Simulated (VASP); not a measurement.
# CuI (F-43m) in VASP: a series of runs

Runs on CuI. Level: LDA. Tasks: single point, relaxation of cell and atoms.

All numbers are computed with VASP 6.6.1; they aren't measurements. Logs are shortened: lines on timing, memory, paths and dates and some standing lists are left out, and cuts for length are marked.

### Step 1. The cell of the first run

Symmetry: F-43m, No. 216, cubic system. Conventional cell: a = 6.063 Å, b = 6.063 Å, c = 6.063 Å, α = 90.00°, β = 90.00°, γ = 90.00°. Within 3.5 Å of Cu (site symmetry -43m) lie 4 I at 2.63 Å. I (site symmetry -43m) has 4 Cu at 2.63 Å within 3.5 Å.

### Step 2. Single point, LDA

INCAR reads:

```
ALGO     = Normal         # electronic algorithm
EDIFF    = 1E-6           # SCF threshold, eV
ENCUT    = 600            # plane-wave cutoff, eV
GGA_COMPAT= F            
ISIF     = 2              # what is computed and relaxed
ISMEAR   = 0              # smearing method
LASPH    = T              # aspherical terms in the spheres
LCHARG   = T              # write CHGCAR
LELF     = T              # ELF
LREAL    = F              # projectors in reciprocal space
LVHAR    = T            
LWAVE    = F              # write WAVECAR
NBANDS   = 16             # bands
NELM     = 120            # most SCF steps
PREC     = Accurate       # precision mode
SIGMA    = 0.1            # smearing width, eV
```

KPOINTS reads:

```
k-points
0
Gamma
  6 6 6
```

POSCAR reads:

```
CuI
1.0
    0.0000000000      3.0315000000      3.0315000000
    3.0315000000      0.0000000000      3.0315000000
    3.0315000000      3.0315000000      0.0000000000
Cu I
1 1
Direct
    0.2500000000      0.2500000000      0.2500000000
    0.0000000000      0.0000000000      0.0000000000
```

Potentials or basis: VASP PAW LDA potentials, release 64 (Cu, I).

Launch:

```bash
> cat potpaw_LDA.64/Cu/POTCAR potpaw_LDA.64/I/POTCAR > POTCAR
> mpirun -np 1 vasp_std > vasp.out
```

OUTCAR:

```text
EDIFF = 1E-6
   ENCUT = 600
   ISIF = 2
   ISMEAR = 0
   LASPH = T
   LREAL = F
   NELM = 120
   PREC = Accurate

 ion  position               nearest neighbor table
   1  0.250  0.250  0.250-   2 2.63   2 2.63   2 2.63   2 2.63
   2  0.000  0.000  0.000-   1 2.63   1 2.63   1 2.63   1 2.63

  LATTYP: Found a face centered cubic cell.
 ALAT       =     6.0630000000

  Lattice vectors:

 A1 = (   0.0000000000,   3.0315000000,   3.0315000000)
 A2 = (   3.0315000000,   0.0000000000,   3.0315000000)
 A3 = (   3.0315000000,   3.0315000000,   0.0000000000)

Analysis of symmetry for initial positions (statically):
=====================================================================
 Subroutine PRICEL returns:
 Original cell was already a primitive cell.

 Routine SETGRP: Setting up the symmetry group for a
 face centered cubic supercell.

 Subroutine GETGRP returns: Found 24 space group operations
 (whereof 24 operations were pure point group operations)
 out of a pool of 48 trial point group operations.

The static configuration has the point symmetry T_d .

Analysis of symmetry for dynamics (positions and initial velocities):
=====================================================================
 Subroutine PRICEL returns:
 Original cell was already a primitive cell.

 Routine SETGRP: Setting up the symmetry group for a
 face centered cubic supercell.

 Subroutine GETGRP returns: Found 24 space group operations
 (whereof 24 operations were pure point group operations)
 out of a pool of 48 trial point group operations.

The dynamic configuration has the point symmetry T_d .

 Subroutine INISYM returns: Found 24 space group operations
 (whereof 24 operations are pure point group operations),
 and found     1 'primitive' translations

----------------------------------------------------------------------------------------

                                     Primitive cell

  volume of cell :      55.7189

  direct lattice vectors                    reciprocal lattice vectors
     0.000000000  3.031500000  3.031500000    -0.164934851  0.164934851  0.164934851
     3.031500000  0.000000000  3.031500000     0.164934851 -0.164934851  0.164934851
     3.031500000  3.031500000  0.000000000     0.164934851  0.164934851 -0.164934851

  length of vectors
     4.287188414  4.287188414  4.287188414     0.285675541  0.285675541  0.285675541

  position of ions in fractional coordinates (direct lattice)
     0.250000000  0.250000000  0.250000000
     0.000000000  0.000000000  0.000000000

  ion indices of the primitive-cell ions
   primitive index   ion index
                 1           1
                 2           2

----------------------------------------------------------------------------------------

 KPOINTS: k-points

Automatic generation of k-mesh.
 Grid dimensions read from file:
 generate k-points for:    6    6    6

 Generating k-lattice:

  Cartesian coordinates                     Fractional coordinates (reciprocal lattice)
    -0.027489142  0.027489142  0.027489142     0.166666667  0.000000000  0.000000000
     0.027489142 -0.027489142  0.027489142     0.000000000  0.166666667  0.000000000
     0.027489142  0.027489142 -0.027489142     0.000000000  0.000000000  0.166666667

  Length of vectors
     0.047612590  0.047612590  0.047612590

  Shift w.r.t. Gamma in fractional coordinates (k-lattice)
     0.000000000  0.000000000  0.000000000

 Subroutine IBZKPT returns following result:
 ===========================================

 Found     16 irreducible k-points:

 Following reciprocal coordinates:
            Coordinates               Weight
  0.000000  0.000000  0.000000      1.000000
  0.166667  0.000000  0.000000      8.000000
  0.333333  0.000000  0.000000      8.000000
  0.500000  0.000000  0.000000      4.000000
  0.166667  0.166667  0.000000      6.000000
  0.333333  0.166667  0.000000     24.000000
[... 8 lines left out ...]
 -0.333333  0.333333  0.166667     24.000000
 -0.333333  0.500000  0.166667     12.000000
   k-points           NKPTS =     16   k-points in BZ     NKDIM =     16   number of bands    NBANDS=     16
   number of dos      NEDOS =    301   number of ions     NIONS =      2
   total plane-waves  NPLWV =  46656
   dimension x,y,z NGX =    36 NGY =   36 NGZ =   36
   dimension x,y,z NGXF=    72 NGYF=   72 NGZF=   72
   ions per type =               1   1
   NGX,Y,Z   is equivalent  to a cutoff of  13.96, 13.96, 13.96 a.u.
   NGXF,Y,Z  is equivalent  to a cutoff of  27.92, 27.92, 27.92 a.u.
 SYSTEM =  unknown system
   PREC   = accura    normal or accurate (medium, high low for compatibility)
   ISTART =      0    job   : 0-new  1-cont  2-samecut
   ICHARG =      2    charge: 1-file 2-atom 10-const
   ISPIN  =      1    spin polarized calculation?
   LNONCOLLINEAR =      F non collinear calculations
   LSORBIT =      F    spin-orbit coupling
   LASPH  =      T    aspherical Exc in radial PAW
   ENCUT  =  600.0 eV  44.10 Ry    6.64 a.u.   8.56  8.56  8.56*2*pi/ulx,y,z
   NELM   =    120;   NELMIN=  2; NELMDL= -5     # of ELM steps
   EDIFF  = 0.1E-05   stopping-criterion for ELM
   LREAL  =      F    real-space projection
   EDIFFG = 0.1E-04   stopping-criterion for IOM
   NSW    =      0    number of steps for IOM
   IBRION =     -1    ionic relax: 0-MD 1-quasi-New 2-CG
   NFREE  =      0    steps in history (QN), initial steepest desc. (CG)
   ISIF   =      2    stress and relaxation
   ISYM   =      2    0-nonsym 1-usesym 2-fastsym
   POTIM  = 0.5000    time-step for ionic-motion
   TEBEG  =    0.0;   TEEND  =   0.0 temperature during run
   PSTRESS=    0.0 pullay stress
   NELECT =      18.0000    total number of electrons
   NUPDOWN=      -1.0000    fix difference up-down
   EMIN   =  10.00;   EMAX   =-10.00  energy-range for DOS
   EFERMI =   0.00;   METHOD = LEGACY
   ISMEAR =     0;   SIGMA  =   0.10  broadening in eV -4-tet -1-fermi 0-gaus
   EFERMI_NEDOS =   21; number of points for ismear=-14 and -15
   IALGO  =     38    algorithm
   IMIX   =      4    mixing-type and parameters
     AMIX     =   0.40;   BMIX     =  1.00
     AMIX_MAG =   1.60;   BMIX_MAG =  1.00
  volume/ion in A,a.u.               =      27.86       188.00
  Fermi-wavevector in a.u.,A,eV,Ry     =   1.123306  2.122741 17.168055  1.261816
  Thomas-Fermi vector in A             =   2.259971
   LORBIT       =      0    0 simple, 1 ext, 2 COOP (PROOUT), +10 PAW based schemes
   GGA     = CA    functional components
   LHFCALC =     F    Hartree Fock is set to
   AEXX    =    0.0000 exact exchange contribution
   IVDW    =     0    specifies the selected vdW correction
   LEPSILON=     F    determine dielectric tensor
   LRPA    =     F    only Hartree local field effects (RPA)
 non-spin polarized calculation
 Gauss-broadening in eV      SIGMA  =   0.10
  energy-cutoff  :      600.00
  volume of cell :       55.72
 maximum number of plane-waves:      1874
 NGX is ok and might be reduce to    36

 number of electron      18.0000006 magnetization

 Free energy of the ion-electron system (eV)
  ---------------------------------------------------
  ext. energy  EPLUGINS =         0.00000000
  ---------------------------------------------------
  free energy    TOTEN  =        -6.91584093 eV

  energy without entropy =       -6.91584093  energy(sigma->0) =       -6.91584093

 E-fermi :   4.6685     XC(G=0):  -9.3087

 val. band max:        4.1665856739   @ k =   0.0000   0.0000   0.0000
 cond. band min:       5.1626775160   @ k =   0.0000   0.0000   0.0000
 fundamental gap:      0.9960918421
 Fermi energy:         4.6684892315

 k-point     1 :       0.0000    0.0000    0.0000
  band No.  band energies     occupation
      1      -9.8153      2.00000
      2       0.5403      2.00000
      3       0.5403      2.00000
      4       0.5403      2.00000
      5       2.2476      2.00000
      6       2.2476      2.00000
[... 8 lines left out ...]
     15      13.8382      0.00000
     16      13.8382      0.00000

 k-point     2 :       0.1667    0.0000    0.0000
  band No.  band energies     occupation
      1      -9.6898      2.00000
      2       0.0418      2.00000
      3       0.5521      2.00000
      4       0.5521      2.00000
      5       2.2386      2.00000
      6       2.2386      2.00000
[... 8 lines left out ...]
     15      12.9320      0.00000
     16      13.1437      0.00000

 k-point     3 :       0.3333    0.0000    0.0000
  band No.  band energies     occupation
      1      -9.4140      2.00000
      2      -0.9253      2.00000
      3       0.5687      2.00000
      4       0.5687      2.00000
      5       2.2488      2.00000
      6       2.2488      2.00000
[... 8 lines left out ...]
     15      13.4088      0.00000
     16      13.4088      0.00000

 k-point     4 :       0.5000    0.0000    0.0000
  band No.  band energies     occupation
      1      -9.2610      2.00000
      2      -1.3922      2.00000
      3       0.5728      2.00000
      4       0.5728      2.00000
      5       2.2743      2.00000
      6       2.2743      2.00000
[... 8 lines left out ...]
     15      15.0786      0.00000
     16      15.0786      0.00000

 k-point     5 :       0.1667    0.1667    0.0000
  band No.  band energies     occupation
      1      -9.6478      2.00000
      2      -0.0116      2.00000
      3       0.5187      2.00000
      4       0.5187      2.00000
      5       2.1951      2.00000
      6       2.2687      2.00000
[... 8 lines left out ...]
     15      14.0652      0.00000
     16      14.1155      0.00000

 k-point     6 :       0.3333    0.1667    0.0000
  band No.  band energies     occupation
      1      -9.4198      2.00000
      2      -0.6811      2.00000
      3       0.4435      2.00000
      4       0.5174      2.00000
      5       2.1791      2.00000
      6       2.2844      2.00000
[... 8 lines left out ...]
     15      14.3525      0.00000
     16      14.5693      0.00000

 k-point     7 :       0.5000    0.1667    0.0000
  band No.  band energies     occupation
      1      -9.2174      2.00000
      2      -1.1966      2.00000
      3       0.2509      2.00000
      4       0.5471      2.00000
      5       2.2117      2.00000
      6       2.2800      2.00000
[... 8 lines left out ...]
     15      14.7616      0.00000
     16      15.1320      0.00000

 k-point     8 :      -0.3333    0.1667    0.0000
  band No.  band energies     occupation
      1      -9.2687      2.00000
      2      -1.0448      2.00000
      3       0.1873      2.00000
      4       0.5857      2.00000
      5       2.2238      2.00000
      6       2.2512      2.00000
[... 8 lines left out ...]
     15      13.9045      0.00000
     16      15.1912      0.00000

 k-point     9 :      -0.1667    0.1667    0.0000
  band No.  band energies     occupation
      1      -9.5121      2.00000
      2      -0.4379      2.00000
      3       0.3782      2.00000
      4       0.5893      2.00000
      5       2.2041      2.00000
      6       2.2656      2.00000
[... 8 lines left out ...]
     15      13.5777      0.00000
     16      14.6528      0.00000

 k-point    10 :       0.3333    0.3333    0.0000
  band No.  band energies     occupation
      1      -9.2789      2.00000
      2      -0.9529      2.00000
      3       0.4802      2.00000
      4       0.4802      2.00000
      5       2.1263      2.00000
      6       2.3110      2.00000
[... 8 lines left out ...]
     15      14.8955      0.00000
     16      17.1898      0.00000

 k-point    11 :       0.5000    0.3333    0.0000
  band No.  band energies     occupation
      1      -9.1238      2.00000
      2      -1.1643      2.00000
      3       0.1580      2.00000
      4       0.4926      2.00000
      5       2.1628      2.00000
      6       2.3031      2.00000
[... 8 lines left out ...]
     15      15.3997      0.00000
     16      16.3836      0.00000

 k-point    12 :      -0.3333    0.3333    0.0000
  band No.  band energies     occupation
      1      -9.1195      2.00000
      2      -0.9278      2.00000
      3      -0.3534      2.00000
      4       0.5468      2.00000
      5       2.1289      2.00000
      6       2.2458      2.00000
[... 8 lines left out ...]
     15      13.5004      0.00000
     16      17.3559      0.00000

 k-point    13 :       0.5000    0.5000    0.0000
  band No.  band energies     occupation
      1      -9.0734      2.00000
      2      -1.3757      2.00000
      3       0.4639      2.00000
      4       0.4639      2.00000
      5       2.2213      2.00000
      6       2.3072      2.00000
[... 8 lines left out ...]
     15      15.5779      0.00000
     16      16.2250      0.00000

 k-point    14 :       0.5000    0.3333    0.1667
  band No.  band energies     occupation
      1      -9.2240      2.00000
      2      -0.9426      2.00000
      3       0.0808      2.00000
      4       0.5145      2.00000
      5       2.1868      2.00000
      6       2.2641      2.00000
[... 8 lines left out ...]
     15      15.0663      0.00000
     16      16.2415      0.00000

 k-point    15 :      -0.3333    0.3333    0.1667
  band No.  band energies     occupation
      1      -9.1195      2.00000
      2      -0.9883      2.00000
      3      -0.2161      2.00000
      4       0.4795      2.00000
      5       2.1556      2.00000
      6       2.2495      2.00000
[... 8 lines left out ...]
     15      15.2176      0.00000
     16      15.9978      0.00000

 k-point    16 :      -0.3333    0.5000    0.1667
  band No.  band energies     occupation
      1      -9.0706      2.00000
      2      -1.0866      2.00000
      3      -0.0716      2.00000
      4       0.3958      2.00000
      5       2.2022      2.00000
      6       2.2086      2.00000
[... 8 lines left out ...]
     15      15.7550      0.00000
     16      16.1379      0.00000

------------------------ aborting loop because EDIFF is reached ----------------------------------------

  FORCE on cell =-STRESS in cart. coord.  units (eV):
  Direction    XX          YY          ZZ          XY          YZ          ZX
  --------------------------------------------------------------------------------------
  -------------------------------------------------------------------------------------
  Total       -1.4740058     -1.4740058     -1.4740058     -0.0000000     -0.0000000     -0.0000000
  in kB      -42.3845007    -42.3845007    -42.3845007     -0.0000000     -0.0000000     -0.0000000
  external PRESSURE =     -42.3845007 kB  Pullay stress =       0.0000000 kB

 VOLUME and BASIS-vectors are now :
 -----------------------------------------------------------------------------
  energy-cutoff  :      600.00
  volume of cell :       55.72
      direct lattice vectors                 reciprocal lattice vectors
     0.000000000  3.031500000  3.031500000    -0.164934851  0.164934851  0.164934851
     3.031500000  0.000000000  3.031500000     0.164934851 -0.164934851  0.164934851
     3.031500000  3.031500000  0.000000000     0.164934851  0.164934851 -0.164934851

 POSITION                                       TOTAL-FORCE (eV/Angst)
 -----------------------------------------------------------------------------------
      1.51575      1.51575      1.51575         0.000000     -0.000000     -0.000000
      0.00000      0.00000      0.00000        -0.000000      0.000000      0.000000
 -----------------------------------------------------------------------------------
    total drift:                                0.000000      0.000000      0.000000

  FREE ENERGIE OF THE ION-ELECTRON SYSTEM (eV)
  ---------------------------------------------------
  free  energy   TOTEN  =        -6.9158409257 eV

  energy  without entropy=       -6.9158409257  energy(sigma->0) =       -6.91584093
```

Run time: 17 s. Hardware: 1 thread of Intel Xeon 8481C, shared host; peak memory 0.18 GiB.

What came out:

* Free energy: -6.9158 eV
* Pressure: -4.2 GPa
* Band gap on the k mesh: 1.00 eV

Caveat: the cell stands under tension; spin-orbit coupling is left out, which moves the levels of the heavy elements. LDA gaps usually lie below the measured ones, often by a third to a half.

### Step 3. Relaxation of cell and atoms, LDA, target pressure 0.63 GPa, at which the enthalpy is minimised

This run uses another cell than the first one, of 24.91 Å³/atom.

INCAR reads:

```
SYSTEM = CuI
PREC = Accurate
ENCUT = 600
EDIFF = 1E-7
ISMEAR = 0
SIGMA = 0.02
LREAL = .FALSE.
LASPH = .TRUE.
NELM = 120
ALGO = Normal
ISIF = 3
LWAVE = .FALSE.
LCHARG = .FALSE.
IBRION = 2
NSW = 100
EDIFFG = -0.002
PSTRESS = 6.3
GGA_COMPAT = .FALSE.
NELMIN = 4
```

KPOINTS reads:

```
regular mesh
0
G
  8 8 8
  0 0 0
```

POSCAR reads:

```
CuI
1.0
    0.0000000000      2.9205748446      2.9205748446
    2.9205748446      0.0000000000      2.9205748446
    2.9205748446      2.9205748446      0.0000000000
Cu I
1 1
Direct
    0.2500000000      0.2500000000      0.2500000000
    0.0000000000      0.0000000000      0.0000000000
```

Potentials or basis: VASP PAW LDA potentials, release 64 (Cu, I).

Launch:

```bash
> cat potpaw_LDA.64/Cu/POTCAR potpaw_LDA.64/I/POTCAR > POTCAR
> mpirun -np 1 vasp_std > vasp.out
```

It took 36 s on 1 thread of Intel Xeon 8481C, shared host; peak memory 0.19 GiB.

It converged, with:

* Free energy: -6.9953 eV
* Relaxed volume: 24.96 Å³/atom
* Relaxed cell: a = 4.133 Å, b = 4.133 Å, c = 4.133 Å, α = 60.00°, β = 60.00°, γ = 60.00°
* Space group after relaxing (to 0.1 Å): F-43m (No. 216)
* Energy change on relaxing (the run minimises the enthalpy): -0.2 meV/atom
* Ionic steps: 3
* Pressure after relaxing: 0.6 GPa
* Band gap on the k mesh: 1.31 eV

The path:
| step | energy change (eV) | largest force (eV/Å) | pressure (GPa) | volume (Å³) |
| --- | --- | --- | --- | --- |
| 1 | 0.0000 | 0.0000 | 0.76 | 49.82 |
| 2 | -0.0006 | 0.0000 | 0.57 | 49.97 |
| 3 | -0.0004 | 0.0000 | 0.63 | 49.92 |

Final structure:
```cif
data_structure
_symmetry_space_group_name_H-M 'P 1'
_symmetry_Int_Tables_number 1
_cell_length_a 4.1329
_cell_length_b 4.1329
_cell_length_c 4.1329
_cell_angle_alpha 60.000
_cell_angle_beta 60.000
_cell_angle_gamma 60.000
_cell_volume 49.92
loop_
_atom_site_label
_atom_site_type_symbol
_atom_site_fract_x
_atom_site_fract_y
_atom_site_fract_z
_atom_site_occupancy
Cu1 Cu 0.25000 0.25000 0.25000 1
I1 I 0.00000 0.00000 0.00000 1
```

Levels at points of the mesh, in eV from the valence-band top:
```csv
k point,band 5,band 6,band 7,band 8,band 9,band 10,band 11,band 12,band 13
"(0.00, 0.00, 0.00)",-2.42,-2.42,0.00,0.00,0.00,1.31,4.74,4.74,4.74
"(0.50, 0.00, 0.00)",-2.39,-2.39,-2.34,-0.91,-0.91,2.16,5.32,5.32,7.37
"(0.50, 0.50, 0.00)",-2.48,-2.34,-2.33,-1.97,-1.97,2.39,2.76,9.85,10.29
```

Caveat: the cell is relaxed towards a set pressure, so the run minimises the enthalpy, not the energy; spin-orbit coupling is left out, which moves the levels of the heavy elements.
